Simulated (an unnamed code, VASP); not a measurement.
## Two plane-wave programs on Cs

POSCAR

```
Cs
1.0
    4.9225963477      0.0000000000      0.0000000000
    0.0000000000      4.9225963477      0.0000000000
    0.0000000000      0.0000000000      4.9225963477
Cs
1
Direct
    0.0000000000      0.0000000000      0.0000000000
```

INCAR.step1

```
  PREC = Accurate
  ENCUT = 600
  ISMEAR = -1
  SIGMA = 0.1
  LREAL = F
  LASPH = T
  NELM = 100
  GGA = PE
  ALGO = Normal
  EDIFF = 1E-4
  LWAVE = T
  LCHARG = F
```

File INCAR.step2:

```
  PREC = Accurate
  ENCUT = 600
  EDIFF = 1E-6
  ISMEAR = -1
  SIGMA = 0.1
  LREAL = F
  LASPH = T
  NELM = 100
  ALGO = Normal
  ISIF = 3
  LWAVE = F
  LCHARG = F
  METAGGA = R2SCAN
  LMIXTAU = T
  IBRION = 2
  NSW = 80
  EDIFFG = -0.01
  ISTART = 1
```

Contents of KPOINTS:

```
Automatic mesh
0
Gamma
  7 7 7
```

Input for the unnamed code:

```yaml
crystal:
  lattice:
    - [4.9225963477, 0.0, 0.0]
    - [0.0, 4.9225963477, 0.0]
    - [0.0, 0.0, 4.9225963477]
  atoms:
    - { symbol: Cs, position: [0.0, 0.0, 0.0] }
hamiltonian:
  xc: r2scan
  pseudopotentials:
    kind: paw
    paw:
      Cs: "pseudopotentials/Cs.paw"
basis:
  ecutwfc: 500
  fft_grid_basis: typed
kpoints:
  mp_grid: { grid: [7, 7, 7], shift: [0, 0, 0] }
magnetization:
  spin_polarized: false
scf:
  occupations: { method: fermi_dirac, width: 0.1 }
relax:
  max_steps: 60
  f_tol: 0.01
  cell: {}
```

Alike in both runs: task relaxation of cell and atoms; functional r2SCAN; k mesh 7 × 7 × 7; occupations fermi-dirac, width 0.1 eV; no spin polarisation.

```csv
,VASP,unnamed code
version,VASP 6.6.1,unnamed code
potentials or method,"VASP PAW PBE potentials, release 64 (Cs_sv)","plane waves (500 eV) with PAW, scalar-relativistic"
plane-wave cutoff (eV),600,500
valence electrons in the cell,9,9
```

|  | VASP | unnamed code | unnamed code less VASP |
| --- | --- | --- | --- |
| relaxed volume (Å³/atom) | 127.31 | 126.93 | -0.383 |
| relaxed length of the cell vector where the two differ most in proportion (Å) | 5.031 | 5.026 | -0.0051 |

VASP's potentials were made for PBE, not for r2SCAN.

Spin-orbit coupling is off throughout.

How long it took:

- unnamed code: 24 s of wall time on 1 thread of an Intel Xeon Platinum 8259CL (Skylake/Cascade Lake), started by `dft run input.yaml --threads 1 --pin off --max-ram 3584MiB --backend cpu --events-out ev --progress --plain --runs-dir out`.

Each time is that of a single run on a shared host, so it is rough. The unnamed code's time covers its whole relaxation, of 4 steps. The unnamed code was a development build.
